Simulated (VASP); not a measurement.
A run of VASP 6.6.1:

File POSCAR:

```
Cu3Pt
1.0
    3.7345610000      0.0000000000      0.0000000000
    0.0000000000      3.7345610000      0.0000000000
    0.0000000000      0.0000000000      3.7345610000
Cu Pt
3 1
Direct
    0.0000000000      0.5000000000      0.5000000000
    0.5000000000      0.0000000000      0.5000000000
    0.5000000000      0.5000000000      0.0000000000
    0.0000000000      0.0000000000      0.0000000000
```

File INCAR.step1:

```
SYSTEM = Cu3Pt
PREC = Accurate
ENCUT = 520
ISMEAR = -1
SIGMA = 0.1
LREAL = .FALSE.
LASPH = .TRUE.
NELM = 60
GGA = PE
ALGO = Normal
EDIFF = 1E-4
LWAVE = .TRUE.
LCHARG = .FALSE.
```

INCAR.step2

```
SYSTEM = Cu3Pt
PREC = Accurate
ENCUT = 520
EDIFF = 1E-7
ISMEAR = -1
SIGMA = 0.1
LREAL = .FALSE.
LASPH = .TRUE.
NELM = 60
ALGO = Normal
ISIF = 2
LWAVE = .FALSE.
LCHARG = .FALSE.
METAGGA = R2SCAN
LMIXTAU = .TRUE.
IBRION = 2
NSW = 50
EDIFFG = -0.01
ISTART = 1
```

Contents of KPOINTS:

```
Automatic mesh
0
G
  9 9 9
  0 0 0
```

Potentials or basis: VASP PAW PBE potentials, release 64 (Cu, Pt).

Launch:

```sh
$ cat potpaw_PBE.64/Cu/POTCAR potpaw_PBE.64/Pt/POTCAR > POTCAR
$ cp INCAR.step1 INCAR
$ mpirun -np 1 vasp_std > vasp.out
$ cp INCAR.step2 INCAR
$ mpirun -np 1 vasp_std > vasp.out
```

Hardware: 1 thread of Intel(R) Xeon(R) 6975P-C (Granite Rapids), on a shared host.

Q: Estimate the wall time of this run.

A: Run time: 81 s on 1 thread of Intel(R) Xeon(R) 6975P-C (Granite Rapids), with other jobs on the host, peak memory 0.19 GiB. Counts: k points 35, ion steps 1.
